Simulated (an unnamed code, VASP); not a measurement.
## One calculation of SnO2, two programs

INCAR

```
SYSTEM = SnO2
PREC     = Accurate       ! precision mode
ENCUT    = 520            ! plane-wave cutoff, eV
EDIFF    = 1E-6           ! SCF threshold, eV
ISMEAR   = 0              ! smearing method
SIGMA    = 0.05           ! smearing width, eV
LREAL    = .FALSE.        ! projectors in reciprocal space
LASPH    = .TRUE.         ! aspherical terms in the spheres
NELM     = 100            ! most SCF steps
ALGO     = Normal         ! electronic algorithm
ISIF     = 2              ! what is computed and relaxed
LWAVE    = .FALSE.        ! write WAVECAR
LCHARG   = .FALSE.        ! write CHGCAR
GGA      = PS             ! functional
NBANDS   = 64             ! bands
```

Contents of KPOINTS:

```
regular mesh
0
G
  6 6 6
  0 0 0
```

The input POSCAR:

```
SnO2
1.0
    3.5002092045      2.0208467265      4.0119397902
   -3.5002092045      2.0208467265      4.0119397902
    0.0000000000     -4.0416934529      4.0119397903
Sn O
4 8
Direct
    0.8646807174      0.8646807174      0.8646807174
    0.3648245829      0.3648245829      0.8648190111
    0.3648245829      0.8648190111      0.3648245829
    0.8648190111      0.3648245829      0.3648245829
    0.1235003534      0.6233501671      0.6233501671
    0.6233501671      0.1235003534      0.6233501671
    0.6233501671      0.6233501671      0.1235003534
    0.6062113146      0.6062113146      0.6062113146
    0.1234715296      0.1234715296      0.1234715296
    0.1060883083      0.1060883083      0.6062369573
    0.1060883083      0.6062369573      0.1060883083
    0.6062369573      0.1060883083      0.1060883083
```

Input for the unnamed code:

```yaml
crystal:
  lattice:
    - [3.5002092045, 2.0208467265, 4.0119397902]
    - [-3.5002092045, 2.0208467265, 4.0119397902]
    - [0.0, -4.0416934529, 4.0119397903]
  atoms:
    - { symbol: Sn, position: [0.8646807174, 0.8646807174, 0.8646807174] }
    - { symbol: Sn, position: [0.3648245829, 0.3648245829, 0.8648190111] }
    - { symbol: Sn, position: [0.3648245829, 0.8648190111, 0.3648245829] }
    - { symbol: Sn, position: [0.8648190111, 0.3648245829, 0.3648245829] }
    - { symbol: O, position: [0.1235003534, 0.6233501671, 0.6233501671] }
    - { symbol: O, position: [0.6233501671, 0.1235003534, 0.6233501671] }
    - { symbol: O, position: [0.6233501671, 0.6233501671, 0.1235003534] }
    - { symbol: O, position: [0.6062113146, 0.6062113146, 0.6062113146] }
    - { symbol: O, position: [0.1234715296, 0.1234715296, 0.1234715296] }
    - { symbol: O, position: [0.1060883083, 0.1060883083, 0.6062369573] }
    - { symbol: O, position: [0.1060883083, 0.6062369573, 0.1060883083] }
    - { symbol: O, position: [0.6062369573, 0.1060883083, 0.1060883083] }
basis:
  ecutwfc: 520.0
kpoints:
  mp_grid: { grid: [6, 6, 6] }
hamiltonian:
  xc: pbesol
  pseudopotentials: { kind: paw, paw: { folder: soft_1 } }
scf:
  occupations: { method: gaussian, width: 0.05 }
output:
  forces: true
  stress: true
  eigenvalues: true
```

Alike in both runs: task single point; functional PBEsol; k mesh 6 × 6 × 6; occupations gaussian, width 0.05 eV; no spin polarisation.

|  | VASP | unnamed code |
| --- | --- | --- |
| version | VASP 6.6.1 | unnamed code |
| potentials or method | VASP PAW PBE potentials, release 64 (Sn_d, O) | scalar-relativistic, plane waves, PAW |
| plane-wave cutoff (eV) | 520 | 520 |
| valence electrons in the cell | 104 | 104 |

|  | VASP | unnamed code | unnamed code less VASP |
| --- | --- | --- | --- |
| gap on the k mesh at the Fermi level (eV) | 0.06 | 0.04 | -0.012 |
| least direct gap on the mesh (eV) | 0.06 | 0.04 | -0.013 |
| pressure (GPa) | -18.4 | -18.8 | -0.42 |
| traceless stress, the component that is largest in VASP (GPa) | 11.31 | 11.72 | +0.403 |
| rms of the force components (eV/Å) | 0.137 | 0.153 | +0.0159 |

VASP's potentials were made for PBE, not for PBEsol, and the unnamed code warns of the same on its side. Atom by atom the forces differ by 0.016 eV/Å (rms over components). With one functional, cell and mesh, what is left measures potentials, basis and numerics.

Cost of the runs:

- unnamed code: 50 s of wall time on 2 threads of an Arm Neoverse N1, started by `dft run input.yaml --threads 2 --pin off --max-ram 4096MiB --backend cpu --events-out ev --progress --plain --runs-dir out`.

Each run was timed once on a shared host, so it is rough. A run may also have computed things that aren't shown. The unnamed code was a development build. These times show the scale of the cost.
